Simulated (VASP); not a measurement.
Set up this calculation in VASP 6.6.1, as the native input.

```
Task                   : single point
Functional             : LDA
Potentials or basis    : VASP PAW LDA potentials, release 64 (Cu_sv_GW)
Cutoff                 : 820 eV
k mesh                 : 13 × 13 × 13
Occupations            : fermi-dirac, width 0.05 eV
Spin                   : no spin polarisation
Dipole correction      : no
Further INCAR settings : ALGO = Normal; EDIFF = 1e-06; NBANDS = 16
```

The structure of Cu lies in POSCAR:

```
Cu
1.0
    0.0000000000      1.8194705475      1.8194705475
    1.8194705475      0.0000000000      1.8194705475
    1.8194705475      1.8194705475      0.0000000000
Cu
1
Direct
    0.0000000000      0.0000000000      0.0000000000
```

The input as run:

INCAR

```
PREC = Accurate
ENCUT = 820
EDIFF = 1E-6
ISMEAR = -1
SIGMA = 0.05
LREAL = False
LASPH = True
NELM = 120
ALGO = Normal
ISIF = 2
LWAVE = False
LCHARG = False
GGA = CA
NBANDS = 16
GGA_COMPAT = False
```

KPOINTS

```
Automatic mesh
0
Gamma
  13 13 13
```

Potentials or basis: VASP PAW LDA potentials, release 64 (Cu_sv_GW).

Launch:

```bash
$ cat potpaw_LDA.64/Cu_sv_GW/POTCAR > POTCAR
$ mpirun -np 1 vasp_std > vasp.out
```

Results of the run:

| Property | Result |
| --- | --- |
| Pressure | -15.7 GPa |
| Band gap on the k mesh | zero (an odd number of electrons rules out a gap without spin polarisation) |

Caveat: the cell stands under tension.

Run time: 37 s on 1 thread of AMD EPYC 7R43 64-Core Processor (Zen 3) (shared host), peak memory 0.12 GiB.
